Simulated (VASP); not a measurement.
Set up this calculation in VASP 6.6.1, as the native input.

| Quantity | Value |
| --- | --- |
| Task | single point |
| Functional | r2SCAN |
| Potentials or basis | VASP PAW PBE potentials, release 64 (Ti_sv, Si) |
| Cutoff | 520 eV |
| k mesh | 7 × 7 × 7 |
| Occupations | fermi-dirac, width 0.05 eV |
| Spin | no spin polarisation |
| Dipole correction | no |
| Further INCAR settings | ALGO = Normal; EDIFF = 1e-06; NBANDS = 29 |

The system is TiSi2.

```
CELL_PARAMETERS angstrom
0.00000 4.14479 4.29113
2.40534 0.00000 4.29113
2.40534 4.14479 0.00000
ATOMIC_POSITIONS crystal
Ti 0.75000 0.75000 0.75000
Ti 0.50000 0.50000 0.50000
Si 0.41257 0.08743 0.41257
Si 0.08743 0.41257 0.08743
Si 0.16257 0.83743 0.16257
Si 0.83743 0.16257 0.83743
```

These files were run (other wordings do the same):

POSCAR

```
TiSi2
1.0
    0.0000000000      4.1447854209      4.2911297696
    2.4053369975      0.0000000000      4.2911297696
    2.4053369975      4.1447854209      0.0000000000
Ti Si
2 4
Direct
    0.7500000000      0.7500000000      0.7500000000
    0.5000000000      0.5000000000      0.5000000000
    0.4125656100      0.0874343900      0.4125656100
    0.0874343900      0.4125656100      0.0874343900
    0.1625656100      0.8374343900      0.1625656100
    0.8374343900      0.1625656100      0.8374343900
```

INCAR.step1

```
SYSTEM = TiSi2
PREC = Accurate ; ENCUT = 520
ISMEAR = -1 ; SIGMA = 0.05
LREAL = .False. ; LASPH = .True.
NELM = 80 ; NBANDS = 29
GGA = PE ; ALGO = Normal
EDIFF = 1E-4 ; LWAVE = .True.
LCHARG = .False.
```

INCAR.step2

```
SYSTEM = TiSi2
PREC = Accurate ; ENCUT = 520
EDIFF = 1E-6 ; ISMEAR = -1
SIGMA = 0.05 ; LREAL = .False.
LASPH = .True. ; NELM = 80
ALGO = Normal ; ISIF = 2
LWAVE = .False. ; LCHARG = .False.
METAGGA = R2SCAN ; LMIXTAU = .True.
NBANDS = 29 ; ISTART = 1
```

KPOINTS

```
regular mesh
0
Gamma
  7 7 7
  0 0 0
```

Potentials or basis: VASP PAW PBE potentials, release 64 (Ti_sv, Si).

The run is started by

```console
$ cat potpaw_PBE.64/Ti_sv/POTCAR potpaw_PBE.64/Si/POTCAR > POTCAR
$ cp INCAR.step1 INCAR
$ mpirun -np 1 vasp_std > vasp.out
$ cp INCAR.step2 INCAR
$ mpirun -np 1 vasp_std > vasp.out
```

Results of the run:

The pressure is -2.8 GPa and the largest force is 0.035 eV/Å. The band gap on the k mesh is zero (bands 20 and 21 overlap by 1.92 eV).

Caveat: the PAW data sets were made with another functional, which shifts forces and pressure a little.

Run time: 23 min on 1 thread of AMD EPYC 7R13, on a shared host, peak memory 0.36 GiB.
